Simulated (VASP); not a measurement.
Write the native input for VASP 6.6.1 that does the following.

```
Task                   : single point
Functional             : BLYP
Potentials or basis    : VASP PAW PBE potentials, release 64 (Fe, O)
Cutoff                 : 600 eV
k mesh                 : 5 × 5 × 5
Occupations            : methfessel-paxton, width 0.15 eV
Spin                   : collinear spin, ferromagnetic start
Starting moments       : [4.5, 0.0] μB
Dipole correction      : no
Further INCAR settings : ALGO = Normal; EDIFF = 1e-06; NBANDS = 18
```

The structure of FeO lies in POSCAR:

```
FeO
1.0
    1.5188210000      0.8768917132      2.5195773333
   -1.5188210000      0.8768917132      2.5195773333
    0.0000000000     -1.7537834264      2.5195773333
Fe O
1 1
Direct
    0.0000000000      0.0000000000      0.0000000000
    0.5000000000      0.5000000000      0.5000000000
```

One way to write it, as run:

INCAR

```
AGGAC = 1.0
AGGAX = 1.0
ALDAC = 0.0
ALDAX = 1.0
ALGO = Normal
EDIFF = 1E-6
ENCUT = 600
GGA = B5
GGA_COMPAT = False
ISIF = 2
ISMEAR = 1
ISPIN = 2
LASPH = True
LCHARG = True
LELF = True
LMAXMIX = 4
LORBIT = 11
LREAL = False
LVHAR = True
LWAVE = False
MAGMOM = 4.5 0
NBANDS = 18
NELM = 200
PREC = Accurate
SIGMA = 0.15
```

KPOINTS

```
k-points
0
Gamma
  5 5 5
```

Potentials or basis: VASP PAW PBE potentials, release 64 (Fe, O).

Run with:

```sh
$ cat potpaw_PBE.64/Fe/POTCAR potpaw_PBE.64/O/POTCAR > POTCAR
$ mpirun -np 1 vasp_std > vasp.out
```

Results of the run:

```json
{
  "Pressure": "5.6 GPa",
  "Band gap on the k mesh": "zero (filled and empty bands overlap)",
  "Net moment": "4.00 μB per cell",
  "Site moments": "Fe +3.60; O +0.32 μB",
  "Valence electrons inside the program's atomic spheres": "Fe 6.75; O 5.01"
}
```

Caveat: the k points lie up to 0.51 Å⁻¹ apart, too coarse for converged energies and pressures of a metal; the PAW data sets were made with another functional, which shifts forces and pressure a little; a cell with one magnetic atom can't hold antiferromagnetic order, which such compounds often take; semilocal functionals often make such compounds metallic where correlation or magnetic order opens a gap, which also shifts bond lengths.

Wall time 36 s on 1 thread of AMD EPYC 7R43 64-Core Processor (Zen 3), on a shared host, peak memory 0.14 GiB.
